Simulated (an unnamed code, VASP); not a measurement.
# MgPtS3 in VASP and in the unnamed code

```xyz
5
Lattice="-2.4314 2.3715 4.4170 2.4314 -2.3715 4.4170 2.4314 2.3715 -4.4170" Properties=species:S:1:pos:R:3 pbc="T T T"
Mg    0.0000    0.0000    4.4170
Pt    0.0000    0.0000    0.0000
S     2.4314    0.0000    0.0000
S     0.0000    2.3715    1.0941
S     2.4314    0.0000    3.3230
```

Alike in both runs: functional PBE; k mesh 3 × 3 × 3; occupations gaussian, width 0.15 eV; no spin polarisation.

The unnamed code relaxed the structure, and its values are those at the end. VASP's run is a single point on that final structure, the one shown.

|  | VASP | unnamed code |
| --- | --- | --- |
| version | VASP 6.6.1 | unnamed code |
| potentials or method | VASP PAW PBE potentials, release 64 (Mg_sv, Pt_sv_GW, S) | scalar-relativistic, plane waves, PAW |
| plane-wave cutoff (eV) | 840 | 420 |
| valence electrons in the cell | 46 | 46 |

```tsv
	VASP	unnamed code	unnamed code less VASP
gap on the k mesh at the Fermi level (eV)	none	none	-
pressure (GPa)	-0.2	0.0	+0.22
rms of the force components (eV/Å)	0.035	0.000	-0.0341
```

A gap of «none» marks a metal or a gap that the smearing closes.

The k mesh is coarse, so the values compare programs but aren't converged. Neither program's run includes spin-orbit coupling.

Cost of the runs:

|  | VASP | unnamed code |
| --- | --- | --- |
| wall time | not given | 26 s |
| run on | 1 core | 1 thread |
| processor | Intel Xeon Platinum 8259CL (Skylake/Cascade Lake) | Intel Xeon Platinum 8175M (Skylake/Cascade Lake) |
| launch command | `mpirun -np 1 vasp_std > vasp.out` | `dft run input.yaml --threads 1 --pin off --max-ram 2560MiB --backend cpu --events-out ev --progress --plain --runs-dir out` |

Each time is that of a single run on a host shared with other jobs, which can slow it. The unnamed code's time covers its whole relaxation, of 10 steps. The unnamed code was a development build.
